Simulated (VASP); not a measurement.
# BP (Imm2) in VASP: single point with HSE06

Aim: the single point of BP with HSE06.

Program: VASP 6.6.1. These are calculated values, not measurements. Logs are shortened: lines on timing, memory, paths and dates and some standing lists are left out, and cuts for length are marked.

## Step 1: The cell of the first run

The typed cell holds 4 atoms: a = 3.196 Å, b = 4.520 Å, c = 3.197 Å, α = 90.00°, β = 90.00°, γ = 90.00°.

## Step 2: Single point, HSE06

The input, POSCAR:

```
BP
1.0
    2.2600950000     -2.2600950000      0.0000000000
    0.0000000000      0.0000000000      4.5201890000
   -2.2608440000     -2.2608440000      0.0000000000
B P
2 2
Direct
    0.0000000000      0.0000310000      0.0000000000
    0.5000000000      0.5000310000      0.5000000000
    0.0000000000      0.2499690000      0.5000000000
    0.5000000000      0.7499690000      0.0000000000
```

The input, INCAR.step1:

```
SYSTEM = BP
PREC = Accurate
ENCUT = 420
EDIFF = 1E-5
ISMEAR = -1
SIGMA = 0.05
LREAL = .False.
LASPH = .True.
NELM = 120
ALGO = Normal
ISIF = 2
LWAVE = .True.
LCHARG = .False.
NBANDS = 16
GGA = PE
GGA_COMPAT = .False.
```

The input, INCAR.step2:

```
SYSTEM = BP
PREC = Accurate
ENCUT = 420
EDIFF = 1E-6
ISMEAR = -1
SIGMA = 0.05
LREAL = .False.
LASPH = .True.
NELM = 120
ALGO = Normal
ISIF = 2
LWAVE = .False.
LCHARG = .False.
GGA = PE
LHFCALC = .True.
HFSCREEN = 0.2079
PRECFOCK = Normal
NBANDS = 16
ISTART = 1
GGA_COMPAT = .False.
```

The input, KPOINTS:

```
Automatic mesh
0
Gamma
  4 3 4
  0 0 0
```

Potentials or basis: VASP PAW PBE potentials, release 64 (B, P).

Run with:

```
cat potpaw_PBE.64/B/POTCAR potpaw_PBE.64/P/POTCAR > POTCAR
cp INCAR.step1 INCAR
mpirun -np 1 vasp_std > vasp.out
cp INCAR.step2 INCAR
mpirun -np 1 vasp_std > vasp.out
```

OUTCAR:

```text
SYSTEM = BP
   PREC = Accurate
   ENCUT = 420
   EDIFF = 1E-6
   ISMEAR = -1
   LREAL = .False.
   LASPH = .True.
   NELM = 120
   ISIF = 2
   GGA = PE
   LHFCALC = .True.
   HFSCREEN = 0.2079
   PRECFOCK = Normal
   ISTART = 1

 ion  position               nearest neighbor table
   1  0.000  0.000  0.000-   4 1.96   4 1.96   3 1.96   3 1.96
   2  0.500  0.500  0.500-   3 1.96   3 1.96   4 1.96   4 1.96
   3  0.000  0.250  0.500-   2 1.96   2 1.96   1 1.96   1 1.96
   4  0.500  0.750  0.000-   1 1.96   1 1.96   2 1.96   2 1.96

  LATTYP: Found a simple orthorhombic cell.
 ALAT       =     3.1962570013
 B/A-ratio  =     1.0003314020
 C/A-ratio  =     1.4142132495

  Lattice vectors:

 A1 = (  -2.2600950000,   2.2600950000,   0.0000000000)
 A2 = (  -2.2608440000,  -2.2608440000,   0.0000000000)
 A3 = (   0.0000000000,   0.0000000000,   4.5201890000)

Analysis of symmetry for initial positions (statically):
=====================================================================
 Subroutine PRICEL returns following result:

  LATTYP: Found a body centered orthorhombic cell.
 ALAT       =     3.1962570013
 B/A-ratio  =     1.0003314020
 C/A-ratio  =     1.4142132495

  Lattice vectors:

 A1 = (  -0.0003745000,  -2.2604695000,   2.2600945000)
 A2 = (   0.0003745000,   2.2604695000,   2.2600945000)
 A3 = (  -2.2604695000,  -0.0003745000,  -2.2600945000)

   2 primitive cells build up your supercell.

 Routine SETGRP: Setting up the symmetry group for a
 simple orthorhombic supercell.

 Subroutine GETGRP returns: Found  4 space group operations
 (whereof  4 operations were pure point group operations)
 out of a pool of  8 trial point group operations.

The static configuration has the point symmetry C_2v.

Analysis of symmetry for dynamics (positions and initial velocities):
=====================================================================
 Subroutine PRICEL returns following result:

  LATTYP: Found a body centered orthorhombic cell.
 ALAT       =     3.1962570013
 B/A-ratio  =     1.0003314020
 C/A-ratio  =     1.4142132495

  Lattice vectors:

 A1 = (  -0.0003745000,  -2.2604695000,   2.2600945000)
 A2 = (   0.0003745000,   2.2604695000,   2.2600945000)
 A3 = (  -2.2604695000,  -0.0003745000,  -2.2600945000)

   2 primitive cells build up your supercell.

 Routine SETGRP: Setting up the symmetry group for a
 simple orthorhombic supercell.

 Subroutine GETGRP returns: Found  4 space group operations
 (whereof  4 operations were pure point group operations)
 out of a pool of  8 trial point group operations.

The dynamic configuration has the point symmetry C_2v.

 Subroutine INISYM returns: Found  4 space group operations
 (whereof  4 operations are pure point group operations),
 and found     2 'primitive' translations

----------------------------------------------------------------------------------------

                                     Primitive cell

  volume of cell :      23.0969

  direct lattice vectors                    reciprocal lattice vectors
    -0.000374500 -2.260469500  2.260094500    -0.221156347 -0.221156347  0.221229688
     0.000374500  2.260469500  2.260094500    -0.221229639  0.221229639  0.221229688
    -2.260469500 -0.000374500 -2.260094500    -0.442385985  0.000073292  0.000000000

  length of vectors
     3.196521492  3.196521492  3.196521492     0.383096377  0.383181002  0.442385992

  position of ions in fractional coordinates (direct lattice)
     0.000031000  0.000031000  0.000000000
     0.749969000  0.249969000  0.500000000

  ion indices of the primitive-cell ions
   primitive index   ion index
                 1           1
                 2           3

----------------------------------------------------------------------------------------

 KPOINTS: Automatic mesh

Automatic generation of k-mesh.
 Grid dimensions read from file:
 generate k-points for:    4    3    4

 Generating k-lattice:

  Cartesian coordinates                     Fractional coordinates (reciprocal lattice)
     0.055307410 -0.055307410  0.000000000     0.250000000  0.000000000  0.000000000
     0.000000000  0.000000000  0.073743229     0.000000000  0.333333333  0.000000000
    -0.055289087 -0.055289087  0.000000000     0.000000000  0.000000000  0.250000000

  Length of vectors
     0.078216489  0.073743229  0.078190576

  Shift w.r.t. Gamma in fractional coordinates (k-lattice)
     0.000000000  0.000000000  0.000000000

 Subroutine IBZKPT returns following result:
 ===========================================

 Found     18 irreducible k-points:

 Following reciprocal coordinates:
            Coordinates               Weight
  0.000000  0.000000  0.000000      1.000000
  0.250000  0.000000  0.000000      2.000000
  0.500000  0.000000  0.000000      1.000000
  0.000000  0.333333  0.000000      2.000000
  0.250000  0.333333  0.000000      4.000000
  0.500000  0.333333  0.000000      2.000000
[... 10 lines left out ...]
  0.250000  0.333333  0.500000      4.000000
  0.500000  0.333333  0.500000      2.000000
   k-points           NKPTS =     18   k-points in BZ     NKDIM =     48   number of bands    NBANDS=     16
   number of dos      NEDOS =    301   number of ions     NIONS =      4
   total plane-waves  NPLWV =  17280
   dimension x,y,z NGX =    24 NGY =   30 NGZ =   24
   dimension x,y,z NGXF=    48 NGYF=   60 NGZF=   48
   ions per type =               2   2
   NGX,Y,Z   is equivalent  to a cutoff of  12.48, 11.03, 12.48 a.u.
   NGXF,Y,Z  is equivalent  to a cutoff of  24.97, 22.07, 24.96 a.u.
 SYSTEM =  BP
   PREC   = accura    normal or accurate (medium, high low for compatibility)
   ISTART =      1    job   : 0-new  1-cont  2-samecut
   ICHARG =      0    charge: 1-file 2-atom 10-const
   ISPIN  =      1    spin polarized calculation?
   LNONCOLLINEAR =      F non collinear calculations
   LSORBIT =      F    spin-orbit coupling
   LASPH  =      T    aspherical Exc in radial PAW
   ENCUT  =  420.0 eV  30.87 Ry    5.56 a.u.   5.34  7.55  5.34*2*pi/ulx,y,z
   NELM   =    120;   NELMIN=  2; NELMDL=  0     # of ELM steps
   EDIFF  = 0.1E-05   stopping-criterion for ELM
   LREAL  =      F    real-space projection
   EDIFFG = 0.1E-04   stopping-criterion for IOM
   NSW    =      0    number of steps for IOM
   IBRION =     -1    ionic relax: 0-MD 1-quasi-New 2-CG
   NFREE  =      0    steps in history (QN), initial steepest desc. (CG)
   ISIF   =      2    stress and relaxation
   ISYM   =      3    0-nonsym 1-usesym 2-fastsym
   POTIM  = 0.5000    time-step for ionic-motion
   TEBEG  =    0.0;   TEEND  =   0.0 temperature during run
   PSTRESS=    0.0 pullay stress
   NELECT =      16.0000    total number of electrons
   NUPDOWN=      -1.0000    fix difference up-down
   EMIN   =  10.00;   EMAX   =-10.00  energy-range for DOS
   EFERMI =   0.00;   METHOD = LEGACY
   ISMEAR =    -1;   SIGMA  =   0.05  broadening in eV -4-tet -1-fermi 0-gaus
   EFERMI_NEDOS =   21; number of points for ismear=-14 and -15
   IALGO  =     38    algorithm
   IMIX   =      1    mixing-type and parameters
     AMIX     =   0.40;   BMIX     =  1.00
     AMIX_MAG =   1.60;   BMIX_MAG =  1.00
  volume/ion in A,a.u.               =      11.55        77.93
  Fermi-wavevector in a.u.,A,eV,Ry     =   1.149706  2.172630 17.984511  1.321824
  Thomas-Fermi vector in A             =   2.286374
   LORBIT       =      0    0 simple, 1 ext, 2 COOP (PROOUT), +10 PAW based schemes
   GGA     = PE    functional components
   LHFCALC =     T    Hartree Fock is set to
   PRECFOCK=normal    Normal, Fast or Accurate (Low or Medium for compatibility)
   ENCUT4O =  -1.0   cutoff for four orbital integrals eV
   NKREDX  =     1    reduce k-point grid by
   NKREDY  =     1    reduce k-point grid by
   NKREDZ  =     1    reduce k-point grid by
   AEXX    =    0.2500 exact exchange contribution
   HFSCREEN=    0.2079 screening length (either q_TF or 0.3 A-1)
   HFSCREENC=   0.2079 screening length for correlation (either q_TF or 0.3 A-1)
   ENCUTFOCK=  -1.0 apply spherical cutoff to Coloumb kernel
   IVDW    =     0    specifies the selected vdW correction
   LEPSILON=     F    determine dielectric tensor
   LRPA    =     F    only Hartree local field effects (RPA)
 non-spin polarized calculation
  energy-cutoff  :      420.00
  volume of cell :       46.19
 maximum number of plane-waves:       920
 NGX is ok and might be reduce to    24

 number of electron      15.9999999 magnetization

 Free energy of the ion-electron system (eV)
  ---------------------------------------------------
  ext. energy  EPLUGINS =         0.00000000
  ---------------------------------------------------
  free energy    TOTEN  =       -29.56674676 eV

  energy without entropy =      -29.56674676  energy(sigma->0) =      -29.56674676

 E-fermi :   8.1494     XC(G=0):  -9.0420

 val. band max:        7.1577287050   @ k =   0.0000   0.0000   0.0000
 cond. band min:       9.1847505506   @ k =   0.5000   0.0000   0.5000
 fundamental gap:      2.0270218456
 Fermi energy:         8.1493628640

 k-point     1 :       0.0000    0.0000    0.0000
  band No.  band energies     occupation
      1     -10.0525      2.00000
      2      -4.5931      2.00000
      3      -2.4829      2.00000
      4       2.5542      2.00000
      5       2.5608      2.00000
      6       7.1304      2.00000
[... 8 lines left out ...]
     15      19.8322      0.00000
     16      20.6278      0.00000

 k-point     2 :       0.2500    0.0000    0.0000
  band No.  band energies     occupation
      1      -9.2269      2.00000
      2      -4.6038      2.00000
      3      -2.0111      2.00000
      4       0.2724      2.00000
      5       3.2386      2.00000
      6       3.7948      2.00000
[... 8 lines left out ...]
     15      18.1307      0.00000
     16      18.4554      0.00000

 k-point     3 :       0.5000    0.0000    0.0000
  band No.  band energies     occupation
      1      -6.9082      2.00000
      2      -6.9082      2.00000
      3      -0.0495      2.00000
      4      -0.0495      2.00000
      5       1.3695      2.00000
      6       1.3695      2.00000
[... 8 lines left out ...]
     15      17.3648      0.00000
     16      17.3648      0.00000

 k-point     4 :       0.0000    0.3333    0.0000
  band No.  band energies     occupation
      1      -9.3151      2.00000
      2      -7.1704      2.00000
      3       0.9197      2.00000
      4       3.2595      2.00000
      5       3.2660      2.00000
      6       5.0310      2.00000
[... 8 lines left out ...]
     15      18.3022      0.00000
     16      18.3026      0.00000

 k-point     5 :       0.2500    0.3333    0.0000
  band No.  band energies     occupation
      1      -8.5169      2.00000
      2      -6.5221      2.00000
      3      -1.0888      2.00000
      4       1.0768      2.00000
      5       2.8019      2.00000
      6       3.8629      2.00000
[... 8 lines left out ...]
     15      16.0016      0.00000
     16      17.8457      0.00000

 k-point     6 :       0.5000    0.3333    0.0000
  band No.  band energies     occupation
      1      -6.5147      2.00000
      2      -6.5147      2.00000
      3      -2.4272      2.00000
      4      -2.4272      2.00000
      5       4.4091      2.00000
      6       4.4091      2.00000
[... 8 lines left out ...]
     15      18.8808      0.00000
     16      18.8808      0.00000
[... 153 lines left out ...]
 k-point    15 :       0.5000    0.0000    0.5000
  band No.  band energies     occupation
      1      -4.5966      2.00000
      2      -4.5966      2.00000
      3      -2.4863      2.00000
      4      -2.4863      2.00000
      5       2.5855      2.00000
      6       2.5855      2.00000
[... 8 lines left out ...]
     15      21.0969      0.00000
     16      21.0969      0.00000

 k-point    16 :       0.0000    0.3333    0.5000
  band No.  band energies     occupation
      1      -6.5173      2.00000
      2      -6.5173      2.00000
      3      -2.4283      2.00000
      4      -2.4283      2.00000
      5       4.4093      2.00000
      6       4.4093      2.00000
[... 8 lines left out ...]
     15      18.8836      0.00000
     16      18.8836      0.00000

 k-point    17 :       0.2500    0.3333    0.5000
  band No.  band energies     occupation
      1      -5.7618      2.00000
      2      -5.7618      2.00000
      3      -1.8684      2.00000
      4      -1.8684      2.00000
      5       1.9881      2.00000
      6       1.9881      2.00000
[... 8 lines left out ...]
     15      16.8801      0.00000
     16      16.8801      0.00000

 k-point    18 :       0.5000    0.3333    0.5000
  band No.  band energies     occupation
      1      -4.3690      2.00000
      2      -4.3690      2.00000
      3      -2.0909      2.00000
      4      -2.0909      2.00000
      5       1.3003      2.00000
      6       1.3003      2.00000
[... 8 lines left out ...]
     15      18.4159      0.00000
     16      18.4159      0.00000

------------------------ aborting loop because EDIFF is reached ----------------------------------------

  FORCE on cell =-STRESS in cart. coord.  units (eV):
  Direction    XX          YY          ZZ          XY          YZ          ZX
  --------------------------------------------------------------------------------------
  -------------------------------------------------------------------------------------
  Total        0.2633265      0.2633265     -0.3238070     -0.0171181      0.0000000      0.0000000
  in kB        9.1331651      9.1331651    -11.2308572     -0.5937222      0.0000000      0.0000000
  external PRESSURE =       2.3451576 kB  Pullay stress =       0.0000000 kB

 VOLUME and BASIS-vectors are now :
 -----------------------------------------------------------------------------
  energy-cutoff  :      420.00
  volume of cell :       46.19
      direct lattice vectors                 reciprocal lattice vectors
     2.260095000 -2.260095000  0.000000000     0.221229639 -0.221229639  0.000000000
     0.000000000  0.000000000  4.520189000     0.000000000  0.000000000  0.221229688
    -2.260844000 -2.260844000  0.000000000    -0.221156347 -0.221156347  0.000000000

 POSITION                                       TOTAL-FORCE (eV/Angst)
 -----------------------------------------------------------------------------------
      0.00000      0.00000      0.00014         0.000000     -0.000000     -0.003356
     -0.00037     -2.26047      2.26023        -0.000000      0.000000     -0.003356
     -1.13042     -1.13042      1.12991         0.000000      0.000000      0.003356
      1.13005     -1.13005      3.39000        -0.000000      0.000000      0.003356
 -----------------------------------------------------------------------------------
    total drift:                               -0.000000     -0.000000      0.000005

  FREE ENERGIE OF THE ION-ELECTRON SYSTEM (eV)
  ---------------------------------------------------
  free  energy   TOTEN  =       -29.5667467628 eV

  energy  without entropy=      -29.5667467625  energy(sigma->0) =      -29.56674676
```

Run time: 6.9 min. Hardware: 1 thread of Intel Xeon (Emerald Rapids), shared host; peak memory 0.24 GiB.

Results:

```yaml
Free_energy: -29.5667 eV
Pressure: 0.2 GPa
Largest_force: 0.003 eV/Å
Band_gap_on_the_k_mesh: 2.03 eV
```

Forces in eV/Å, atoms in the order of the input:
```
B    0.000  0.000 -0.003
B    0.000  0.000 -0.003
P    0.000  0.000  0.003
P    0.000  0.000  0.003
```

Caveat: the k points lie up to 0.49 Å⁻¹ apart; the PAW data sets were made with another functional, which shifts forces and pressure a little. A k mesh can miss the band edges.
